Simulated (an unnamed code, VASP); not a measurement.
# One calculation of Fe, two programs

```
Fe
1.0
    -1.37460    1.37460    1.37460
     1.37460   -1.37460    1.37460
     1.37460    1.37460   -1.37460
Fe
1
Cartesian
  0.0000 0.0000 0.0000
```

Alike in both runs: task single point; functional LDA; k mesh 16 × 16 × 16; occupations fermi-dirac, width 0.03 eV; collinear spin.

|  | VASP | unnamed code |
| --- | --- | --- |
| version | VASP 6.6.1 | unnamed code |
| potentials or method | VASP PAW LDA potentials, release 64 (Fe_sv), cutoff 600 eV | plane waves (420 eV) with PAW, scalar-relativistic |
| valence electrons in the cell | 16 | 16 |

```csv
,VASP,unnamed code,unnamed code less VASP
pressure (GPa),-4.6,0.0,+4.60
net moment per atom (μB),1.93,1.97,+0.045
size of the moment on the site where the two differ most (μB),1.89,1.97,+0.081
```

LDA's correlation is that of Perdew and Zunger in VASP and of Perdew and Wang (1992) in the unnamed code. Site moments also hang on the region over which each program counts them. One of these differences is far larger than is usual between the two programs; its cause wasn't traced.

Time and hardware:

|  | VASP | unnamed code |
| --- | --- | --- |
| wall time | not given | 2.3 s |
| run on | 1 core | 2 threads |
| processor | Intel Xeon Platinum 8488C (Sapphire Rapids) | Arm Neoverse V1 |
| launch command | `mpirun -np 1 vasp_std > vasp.out` | `dft run input.yaml --threads 2 --pin off --max-ram 5120MiB --backend cpu --events-out ev --progress --plain --runs-dir out` |

Each run was timed once on a shared host, so it is rough. A time includes anything else that the run computed. The unnamed code was a development build. These times show the scale of the cost.
